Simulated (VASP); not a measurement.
Input of a VASP 6.6.1 run:

The input INCAR:

```
PREC = Accurate
ENCUT = 520
EDIFF = 1E-7
ISMEAR = 0
SIGMA = 0.05
LREAL = False
LASPH = True
NELM = 100
ALGO = Normal
ISIF = 2
LWAVE = False
LCHARG = False
GGA = PE
NBANDS = 14
```

Contents of KPOINTS:

```
regular mesh
0
Gamma
  10 10 10
```

The input POSCAR:

```
AcC
1.0
    3.4201467687      0.0000000000      0.0000000000
    0.0000000000      3.4201467687      0.0000000000
    0.0000000000      0.0000000000      3.4201467687
Ac C
1 1
Direct
    0.0000000000      0.0000000000      0.0000000000
    0.5000000000      0.5000000000      0.5000000000
```

Potentials or basis: VASP PAW PBE potentials, release 64 (Ac, C).

Command:

```sh
$ cat potpaw_PBE.64/Ac/POTCAR potpaw_PBE.64/C/POTCAR > POTCAR
$ mpirun -np 1 vasp_std > vasp.out
```

Q: Predict the pressure.

A: 0.0 GPa.

Q: What does it give for the band gap on the k mesh?

A: Zero (an odd number of electrons rules out a gap without spin polarisation).

Caveat: spin-orbit coupling is left out, which moves the levels of the heavy elements; an odd number of electrons without spin polarisation forces a metal; a magnetic or distorted state may lie lower.

The PBE single point behind this (2 atoms in its input) needed 18 s (wall time) on one MPI rank of Intel Xeon 6975P-C (Granite Rapids). The host was shared with other jobs, which can slow a run.
